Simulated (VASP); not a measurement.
# BaS (Fm-3m) in VASP: a series of runs

Runs on BaS. Level: PBE. Tasks: single point.

Everything below comes from runs of VASP 6.6.1. Logs are shortened: lines on timing, memory, paths and dates and some standing lists are left out, and cuts for length are marked.

### Step 1. The cell of the first run

The structure is cubic, space group Fm-3m (No. 225). Conventional cell: a = 6.424 Å, b = 6.424 Å, c = 6.424 Å, α = 90.00°, β = 90.00°, γ = 90.00°. Within 4.2 Å of Ba (site symmetry m-3m) lie 6 S at 3.21 Å. S (site symmetry m-3m) has 6 Ba at 3.21 Å within 4.2 Å.

### Step 2. Single point, PBE

Input file INCAR:

```
SYSTEM = BaS
PREC = Accurate
ENCUT = 500
EDIFF = 1E-6
ISMEAR = 0
SIGMA = 0.01
LREAL = .False.
LASPH = .True.
NELM = 120
ALGO = Normal
ISIF = 2
LWAVE = .False.
LCHARG = .False.
GGA = PE
NBANDS = 15
GGA_COMPAT = .False.
```

Input file KPOINTS:

```
Automatic mesh
0
Gamma
  4 4 4
  0 0 0
```

Input file POSCAR:

```
BaS
1.0
    0.0000000000      3.2119524045      3.2119524045
    3.2119524045      0.0000000000      3.2119524045
    3.2119524045      3.2119524045      0.0000000000
Ba S
1 1
Direct
    0.0000000000      0.0000000000      0.0000000000
    0.5000000000      0.5000000000      0.5000000000
```

Potentials or basis: VASP PAW PBE potentials, release 64 (Ba_sv, S).

The run is started by

```
$ cat potpaw_PBE.64/Ba_sv/POTCAR potpaw_PBE.64/S/POTCAR > POTCAR
$ mpirun -np 1 vasp_std > vasp.out
```

OUTCAR:

```text
SYSTEM = BaS
   PREC = Accurate
   ENCUT = 500
   EDIFF = 1E-6
   ISMEAR = 0
   LREAL = .False.
   LASPH = .True.
   NELM = 120
   ISIF = 2
   GGA = PE

 ion  position               nearest neighbor table
   1  0.000  0.000  0.000-   2 3.21   2 3.21   2 3.21   2 3.21   2 3.21   2 3.21
   2  0.500  0.500  0.500-   1 3.21   1 3.21   1 3.21   1 3.21   1 3.21   1 3.21

  LATTYP: Found a face centered cubic cell.
 ALAT       =     6.4239048090

  Lattice vectors:

 A1 = (   0.0000000000,   3.2119524045,   3.2119524045)
 A2 = (   3.2119524045,   0.0000000000,   3.2119524045)
 A3 = (   3.2119524045,   3.2119524045,   0.0000000000)

Analysis of symmetry for initial positions (statically):
=====================================================================
 Subroutine PRICEL returns:
 Original cell was already a primitive cell.

 Routine SETGRP: Setting up the symmetry group for a
 face centered cubic supercell.

 Subroutine GETGRP returns: Found 48 space group operations
 (whereof 48 operations were pure point group operations)
 out of a pool of 48 trial point group operations.

The static configuration has the point symmetry O_h .

Analysis of symmetry for dynamics (positions and initial velocities):
=====================================================================
 Subroutine PRICEL returns:
 Original cell was already a primitive cell.

 Routine SETGRP: Setting up the symmetry group for a
 face centered cubic supercell.

 Subroutine GETGRP returns: Found 48 space group operations
 (whereof 48 operations were pure point group operations)
 out of a pool of 48 trial point group operations.

The dynamic configuration has the point symmetry O_h .

 Subroutine INISYM returns: Found 48 space group operations
 (whereof 48 operations are pure point group operations),
 and found     1 'primitive' translations

----------------------------------------------------------------------------------------

                                     Primitive cell

  volume of cell :      66.2731

  direct lattice vectors                    reciprocal lattice vectors
     0.000000000  3.211952404  3.211952404    -0.155668558  0.155668558  0.155668558
     3.211952404  0.000000000  3.211952404     0.155668558 -0.155668558  0.155668558
     3.211952404  3.211952404  0.000000000     0.155668558  0.155668558 -0.155668558

  length of vectors
     4.542386652  4.542386652  4.542386652     0.269625852  0.269625852  0.269625852

  position of ions in fractional coordinates (direct lattice)
     0.000000000  0.000000000  0.000000000
     0.500000000  0.500000000  0.500000000

  ion indices of the primitive-cell ions
[... 71 lines left out ...]
   EMIN   =  10.00;   EMAX   =-10.00  energy-range for DOS
   EFERMI =   0.00;   METHOD = LEGACY
   ISMEAR =     0;   SIGMA  =   0.01  broadening in eV -4-tet -1-fermi 0-gaus
   EFERMI_NEDOS =   21; number of points for ismear=-14 and -15
   IALGO  =     38    algorithm
   IMIX   =      4    mixing-type and parameters
     AMIX     =   0.40;   BMIX     =  1.00
     AMIX_MAG =   1.60;   BMIX_MAG =  1.00
  volume/ion in A,a.u.               =      33.14       223.62
  Fermi-wavevector in a.u.,A,eV,Ry     =   1.019379  1.926347 14.138273  1.039134
  Thomas-Fermi vector in A             =   2.152890
   LORBIT       =      0    0 simple, 1 ext, 2 COOP (PROOUT), +10 PAW based schemes
   GGA     = PE    functional components
   LHFCALC =     F    Hartree Fock is set to
   AEXX    =    0.0000 exact exchange contribution
   IVDW    =     0    specifies the selected vdW correction
   LEPSILON=     F    determine dielectric tensor
   LRPA    =     F    only Hartree local field effects (RPA)
 non-spin polarized calculation
 Gauss-broadening in eV      SIGMA  =   0.01
  energy-cutoff  :      500.00
  volume of cell :       66.27
 maximum number of plane-waves:      1700
 NGX is ok and might be reduce to    36

 number of electron      16.0000002 magnetization

 Free energy of the ion-electron system (eV)
  ---------------------------------------------------
  ext. energy  EPLUGINS =         0.00000000
  ---------------------------------------------------
  free energy    TOTEN  =       -10.18712680 eV

  energy without entropy =      -10.18712680  energy(sigma->0) =      -10.18712680

 E-fermi :   1.4368     XC(G=0):  -8.5535

 val. band max:        1.3723071826   @ k =   0.0000   0.0000   0.0000
 cond. band min:       3.5025322365   @ k =   0.5000   0.5000   0.0000
 fundamental gap:      2.1302250539
 Fermi energy:         1.4367552463

 k-point     1 :       0.0000    0.0000    0.0000
  band No.  band energies     occupation
      1     -24.7648      2.00000
      2      -9.8217      2.00000
      3      -9.8217      2.00000
      4      -9.8217      2.00000
      5      -8.9610      2.00000
      6       1.3723      2.00000
      7       1.3723      2.00000
      8       1.3723      2.00000
      9       4.8857      0.00000
     10       5.2324      0.00000
     11       5.2324      0.00000
     12       5.2324      0.00000
     13       6.1405      0.00000
     14       6.1405      0.00000
[... 113 lines left out ...]
      2     -10.3087      2.00000
      3     -10.1409      2.00000
      4     -10.1409      2.00000
      5      -8.3733      2.00000
      6       0.2794      2.00000
      7       0.8710      2.00000
      8       0.8710      2.00000
      9       5.6389      0.00000
     10       5.6389      0.00000
     11       7.5748      0.00000
     12       8.1749      0.00000
     13       8.7904      0.00000
     14      10.7507      0.00000
     15      11.8780      0.00000

------------------------ aborting loop because EDIFF is reached ----------------------------------------

  FORCE on cell =-STRESS in cart. coord.  units (eV):
  Direction    XX          YY          ZZ          XY          YZ          ZX
  --------------------------------------------------------------------------------------
  -------------------------------------------------------------------------------------
  Total        0.2798404      0.2798404      0.2798404     -0.0000000      0.0000000     -0.0000000
  in kB        6.7652474      6.7652474      6.7652474     -0.0000000      0.0000000     -0.0000000
  external PRESSURE =       6.7652474 kB  Pullay stress =       0.0000000 kB

 VOLUME and BASIS-vectors are now :
 -----------------------------------------------------------------------------
  energy-cutoff  :      500.00
  volume of cell :       66.27
      direct lattice vectors                 reciprocal lattice vectors
     0.000000000  3.211952404  3.211952404    -0.155668558  0.155668558  0.155668558
     3.211952404  0.000000000  3.211952404     0.155668558 -0.155668558  0.155668558
     3.211952404  3.211952404  0.000000000     0.155668558  0.155668558 -0.155668558

 POSITION                                       TOTAL-FORCE (eV/Angst)
 -----------------------------------------------------------------------------------
      0.00000      0.00000      0.00000        -0.000000      0.000000     -0.000000
      3.21195      3.21195      3.21195         0.000000     -0.000000      0.000000
 -----------------------------------------------------------------------------------
    total drift:                                0.000000      0.000000      0.000000

  FREE ENERGIE OF THE ION-ELECTRON SYSTEM (eV)
  ---------------------------------------------------
  free  energy   TOTEN  =       -10.1871267997 eV

  energy  without entropy=      -10.1871267997  energy(sigma->0) =      -10.18712680
```

OSZICAR:

```text
N       E                     dE             d eps       ncg     rms          rms(c)
DAV:   1     0.805494975304E+02    0.80549E+02   -0.65739E+03   240   0.896E+02
DAV:   2    -0.579656839759E+01   -0.86346E+02   -0.78241E+02   325   0.168E+02
DAV:   3    -0.105782461011E+02   -0.47817E+01   -0.47379E+01   326   0.403E+01
DAV:   4    -0.106744654738E+02   -0.96219E-01   -0.96199E-01   305   0.593E+00
DAV:   5    -0.106773063109E+02   -0.28408E-02   -0.28408E-02   310   0.800E-01    0.471E+00
DAV:   6    -0.101690824839E+02    0.50822E+00   -0.70585E-01   275   0.494E+00    0.320E+00
DAV:   7    -0.101714647919E+02   -0.23823E-02   -0.19619E-01   297   0.241E+00    0.211E+00
DAV:   8    -0.101846248815E+02   -0.13160E-01   -0.22411E-02   275   0.104E+00    0.239E-01
DAV:   9    -0.101861594678E+02   -0.15346E-02   -0.35615E-03   310   0.448E-01    0.159E-01
DAV:  10    -0.101869990677E+02   -0.83960E-03   -0.85495E-04   268   0.189E-01    0.474E-02
DAV:  11    -0.101871238554E+02   -0.12479E-03   -0.16654E-04   289   0.775E-02    0.122E-02
DAV:  12    -0.101871271052E+02   -0.32498E-05   -0.83586E-06   303   0.192E-02    0.340E-03
DAV:  13    -0.101871267997E+02    0.30550E-06   -0.76005E-07   240   0.580E-03
   1 F= -.10187127E+02 E0= -.10187127E+02  d E =-.241914E-21
```

Wall time 8 s (1 thread of Intel Xeon Platinum 8488C (Sapphire Rapids), shared host); peak memory 0.2 GiB.

What came out:

```yaml
Free_energy: -10.1871 eV
Pressure: 0.7 GPa
Band_gap_on_the_k_mesh: 2.13 eV (least direct gap 2.28 eV)
```

Levels at points of the mesh, in eV from the valence-band top:
| k point | band 4 | band 5 | band 6 | band 7 | band 8 | band 9 | band 10 | band 11 | band 12 | band 13 |
| --- | --- | --- | --- | --- | --- | --- | --- | --- | --- | --- |
| (0.00, 0.00, 0.00) | -11.19 | -10.33 | 0.00 | 0.00 | 0.00 | 3.51 | 3.86 | 3.86 | 3.86 | 4.77 |
| (0.50, 0.00, 0.00) | -11.23 | -9.17 | -1.90 | -1.06 | -1.06 | 5.48 | 5.64 | 6.24 | 6.24 | 8.79 |
| (0.50, 0.50, 0.00) | -11.37 | -10.24 | -0.54 | -0.15 | -0.15 | 2.13 | 5.88 | 5.92 | 7.40 | 7.40 |

Caveat: the k points lie up to 0.42 Å⁻¹ apart; spin-orbit coupling is left out, which moves the levels of the heavy elements.

(Continued in part 2 of 2.)
